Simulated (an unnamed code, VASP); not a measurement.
**One calculation of KF, two programs**

```xyz
2
Lattice="0.0000 2.7105 3.0155 2.5208 0.0000 3.0155 2.5208 2.7105 0.0000" Properties=species:S:1:pos:R:3 pbc="T T T"
K     0.0000    0.0000    0.0000
F     2.5208    2.7105    3.0155
```

Change from the starting cell: normal strain along x -0.0700, normal strain along z +0.1125.

Alike in both runs: task single point; functional PBE; k mesh 8 × 8 × 8; occupations gaussian, width 0.05 eV; no spin polarisation.

```csv
,VASP,unnamed code
version,VASP 6.6.1,unnamed code
potentials or method,"VASP PAW PBE potentials, release 64 (K_sv, F)","scalar-relativistic, plane waves, PAW"
plane-wave cutoff (eV),520,520
valence electrons in the cell,16,16
```

|  | VASP | unnamed code | unnamed code less VASP |
| --- | --- | --- | --- |
| gap on the k mesh at the Fermi level (eV) | 5.57 | 5.59 | +0.016 |
| least direct gap on the mesh (eV) | 5.57 | 5.59 | +0.016 |
| pressure (GPa) | 0.7 | 0.7 | -0.03 |
| traceless stress, the component that is largest in VASP (GPa) | 4.14 | 3.97 | -0.171 |

The functional is the same, so the differences come from potentials, cutoffs and numerics.

How long it took:

|  | VASP | unnamed code |
| --- | --- | --- |
| wall time | not given | 1.6 s |
| run on | 1 core | 1 thread |
| processor | Intel Xeon 6975P-C (Granite Rapids) | Intel Xeon 6975P-C (Granite Rapids) |
| launch command | `mpirun -np 1 vasp_std > vasp.out` | `dft run input.yaml --threads 1 --pin off --max-ram 2048MiB --backend cpu --events-out ev --progress --plain --runs-dir out` |

Each time is that of a single run on a host shared with other jobs, which can slow it. A run may also have computed things that aren't shown. The unnamed code was a development build. These times show the scale of the cost.
